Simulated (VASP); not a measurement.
Input of a VASP 6.6.1 run:

Contents of INCAR:

```
ALGO = Normal
EDIFF = 1E-6
ENCUT = 520
GGA = PS
ISIF = 2
ISMEAR = -1
LASPH = True
LCHARG = False
LREAL = False
LWAVE = False
NBANDS = 10
NELM = 60
PREC = Accurate
SIGMA = 0.13605693000000002
```

The input KPOINTS:

```
k-points
0
Gamma
  16 16 16
```

POSCAR

```
Co
1.0
    0.0000000000      1.7066635810      1.7066635810
    1.7066635810      0.0000000000      1.7066635810
    1.7066635810      1.7066635810      0.0000000000
Co
1
Direct
    0.0000000000      0.0000000000      0.0000000000
```

Potentials or basis: VASP PAW PBE potentials, release 64 (Co).

Run with:

```bash
$ cat potpaw_PBE.64/Co/POTCAR > POTCAR
$ mpirun -np 1 vasp_std > vasp.out
```

Question: Estimate the pressure.

Answer: -1.2 GPa.

Caveat: the PAW data sets were made with another functional, which shifts forces and pressure a little; the run has no spin polarisation. Spin polarisation is off, so any magnetic state and its effect on volume and gap are missing.

Time and hardware: the PBEsol single point behind this took 9.4 s on one MPI rank of Intel Xeon 6975P-C. The host was shared with other jobs, which can slow a run.
